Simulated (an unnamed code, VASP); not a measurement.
**One calculation of GaAs, two programs**

```
Ga As
1.0
     0.04442    2.86390    2.86390
     2.86390    0.04442    2.86390
     2.86390    2.86390    0.04442
Ga As
1 1
Direct
  0.00099 0.00099 0.00099
  0.24901 0.24901 0.24901
```

Alike in both runs: task single point; functional PBEsol; k mesh 9 × 9 × 9; no spin polarisation.

|  | VASP | unnamed code |
| --- | --- | --- |
| version | VASP 6.6.1 | unnamed code |
| potentials or method | VASP PAW PBE potentials, release 64 (Ga_d, As), cutoff 500 eV | scalar-relativistic, all-electron LAPW |
| occupations | gaussian, width 0.01 eV | fixed |

VASP gave:

* gap on the k mesh at the Fermi level (eV): 0.27
* least direct gap on the mesh (eV): 0.27

Q: Estimate the unnamed code's values.

A: gap on the k mesh at the Fermi level (eV): 0.26; least direct gap on the mesh (eV): 0.26.

VASP's potentials were made for PBE, not for PBEsol. The unnamed code ran all-electron here, and VASP with PAW potentials.

Cost of the runs:

- unnamed code: 11 s of wall time on 4 threads of an Intel Xeon Platinum 8488C (Sapphire Rapids), started by `dft run input.yaml --threads 4 --pin off --max-ram 8192MiB --backend cpu --events-out ev --progress --plain --runs-dir out`.

Each run was timed once on a shared host, so it is rough. A run may also have computed things that aren't shown. The unnamed code was a development build. These times show the scale of the cost.
